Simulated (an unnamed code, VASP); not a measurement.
# AlN in VASP and in the unnamed code

```xyz
12
Lattice="4.4032 0.0000 0.0000 0.0000 2.2016 -2.2016 0.0000 8.0190 8.0190" Properties=species:S:1:pos:R:3 pbc="T T T"
Al    0.0000    1.6511    1.6511
Al    2.2016    3.8527    1.6511
Al    0.0000    3.8527    3.8527
Al    2.2016    6.0543    3.8527
Al    0.0000    6.0543    6.0543
Al    2.2016    1.6511   -0.5505
N     3.3024    2.7519    2.7519
N     1.1008    4.9535    2.7519
N     3.3024    4.9535    4.9535
N     1.1008    7.1550    4.9535
N     3.3024    0.5503    0.5503
N     1.1008    2.7519    0.5503
```

Alike in both runs: task single point; functional PBE; k mesh 5 × 7 × 3; occupations gaussian, width 0.05 eV; no spin polarisation.

```csv
,VASP,unnamed code
version,VASP 6.6.1,unnamed code
potentials or method,"VASP PAW PBE potentials, release 64 (Al, N)","scalar-relativistic, plane waves, PAW"
plane-wave cutoff (eV),520,420
valence electrons in the cell,48,48
```

The unnamed code gave:

| Property | Result |
| --- | --- |
| gap on the k mesh at the Fermi level (eV) | 1.45 |
| least direct gap on the mesh (eV) | 1.65 |
| pressure (GPa) | -4.9 |
| traceless stress, the component that is largest in VASP (GPa) | -1.44 |
| rms of the force components (eV/Å) | 0.786 |

**Question.** Estimate VASP's values.

**Answer.** gap on the k mesh at the Fermi level (eV): 1.45; least direct gap on the mesh (eV): 1.65; pressure (GPa): -5.1; traceless stress, the component that is largest in VASP (GPa): -1.47; rms of the force components (eV/Å): 0.788.

Atom by atom the forces differ by 0.003 eV/Å (rms over components). The functional is the same, so the differences come from potentials, cutoffs and numerics.

Cost of the runs:

|  | VASP | unnamed code |
| --- | --- | --- |
| wall time | not given | 5.3 s |
| run on | 1 core | 2 threads |
| processor | Intel Xeon Platinum 8259CL (Skylake/Cascade Lake) | Arm Neoverse V2 |
| launch command | `mpirun -np 1 vasp_std > vasp.out` | `dft run input.yaml --threads 2 --pin off --max-ram 5120MiB --backend cpu --events-out ev --progress --plain --runs-dir out` |

Each time is that of a single run on a host shared with other jobs, which can slow it. A run may also have computed things that aren't shown. The unnamed code was a development build.
